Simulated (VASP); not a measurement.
Set up this calculation in VASP 6.6.1, as the native input.

```yaml
Task: relaxation of cell and atoms
Functional: PBE
Potentials_or_basis: VASP PAW PBE potentials, release 64 (Si, O)
Cutoff: 600 eV
k_mesh: 4 × 4 × 4
Occupations: gaussian, width 0.1 eV
Spin: no spin polarisation
Dipole_correction: no
Further_INCAR_settings: ALGO = Normal; EDIFF = 1e-06; IBRION = 2; EDIFFG = -0.025; NSW = 80; ISIF = 3
```

The structure of SiO2 lies in POSCAR:

```
SiO2
1.0
    1.7684607001     -1.6941022292     -4.2584996075
    1.7514708919     -1.8692253992      4.3239528727
   -3.5234878286     -3.5668838650      0.0795178295
Si O
4 8
Direct
    0.9843176087     -0.0274059253      1.0391269608
    0.4665913678      0.5325399457      0.4650998923
    0.4558975801     -0.0094933492      0.7772219240
    0.0356451182      0.5794731614      0.2645052300
    0.1502321252      0.7414840572      0.0186850337
    0.7253854654      0.2743523106      0.4876184963
    0.3229605465      0.2032896190      0.7114337884
    0.7687456230      0.7008531363      0.2208651731
    0.7335225339      0.8181475062      0.7441243738
    0.2518977903      0.3038699900      0.2511091485
    0.2972949288      0.6729880633      0.5166360874
    0.8075093121      0.2099014848      1.0035738917
```

One way to write it, as run:

INCAR

```
  PREC = Accurate
  ENCUT = 600
  EDIFF = 1E-6
  ISMEAR = 0
  SIGMA = 0.1
  LREAL = False
  LASPH = True
  NELM = 60
  ALGO = Normal
  ISIF = 3
  LWAVE = False
  LCHARG = False
  GGA = PE
  IBRION = 2
  NSW = 80
  EDIFFG = -0.025
```

KPOINTS

```
regular mesh
0
Gamma
  4 4 4
```

Potentials or basis: VASP PAW PBE potentials, release 64 (Si, O).

Run with:

```bash
$ cat potpaw_PBE.64/Si/POTCAR potpaw_PBE.64/O/POTCAR > POTCAR
$ mpirun -np 1 vasp_std > vasp.out
```

Results of the run:

The relaxed volume is 8.82 Å³/atom, the relaxed cell is a = 4.939 Å, b = 4.939 Å, c = 4.983 Å, α = 90.00°, β = 90.02°, γ = 119.42° and the space group after relaxing (to 0.05 Å) is I4_1/amd (No. 141). The energy gained by relaxing is 1034.8 meV/atom and the ionic steps are 22. The pressure after relaxing is 0.0 GPa. The largest force after relaxing is 0.024 eV/Å and the band gap on the k mesh is 5.82 eV, indirect (least direct gap 5.89 eV).

It took 29 min on 1 thread of Intel(R) Xeon(R) Platinum 8375C CPU @ 2.90GHz (Ice Lake), with other jobs on the host, peak memory 0.34 GiB.
